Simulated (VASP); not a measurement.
A run of VASP 6.6.1:

Contents of POSCAR:

```
NbP2
1.0
    0.0000000000      3.6562883452      3.6562883452
    3.6562883452      0.0000000000      3.6562883452
    3.6562883452      3.6562883452      0.0000000000
Nb P
2 4
Direct
    0.0000000000      0.0000000000      0.0000000000
    0.2500000000      0.2500000000      0.2500000000
    0.6250000000      0.6250000000      0.6250000000
    0.1250000000      0.6250000000      0.6250000000
    0.6250000000      0.6250000000      0.1250000000
    0.6250000000      0.1250000000      0.6250000000
```

INCAR.step1

```
PREC = Accurate
ENCUT = 550
ISMEAR = 0
SIGMA = 0.1
LREAL = False
LASPH = True
NELM = 120
NBANDS = 32
GGA = PE
ALGO = Normal
EDIFF = 1E-5
LWAVE = True
LCHARG = False
GGA_COMPAT = False
```

File INCAR.step2:

```
PREC = Accurate
ENCUT = 550
EDIFF = 1E-6
ISMEAR = 0
SIGMA = 0.1
LREAL = False
LASPH = True
NELM = 120
ALGO = Normal
ISIF = 2
LWAVE = False
LCHARG = False
METAGGA = R2SCAN
LMIXTAU = True
NBANDS = 32
ISTART = 1
GGA_COMPAT = False
```

The input KPOINTS:

```
regular mesh
0
Gamma
  4 4 4
```

Potentials or basis: VASP PAW PBE potentials, release 64 (Nb_sv, P).

Command:

```console
$ cat potpaw_PBE.64/Nb_sv/POTCAR potpaw_PBE.64/P/POTCAR > POTCAR
$ cp INCAR.step1 INCAR
$ mpirun -np 1 vasp_std > vasp.out
$ cp INCAR.step2 INCAR
$ mpirun -np 1 vasp_std > vasp.out
```

Hardware: 1 thread of Intel Xeon 8481C, with other jobs on the host.

**Question.** How long does it take, and how much memory?

**Answer.** Run time: 2.9 min on 1 thread of Intel Xeon 8481C, with other jobs on the host, peak memory 0.26 GiB. Counts: k points 8.
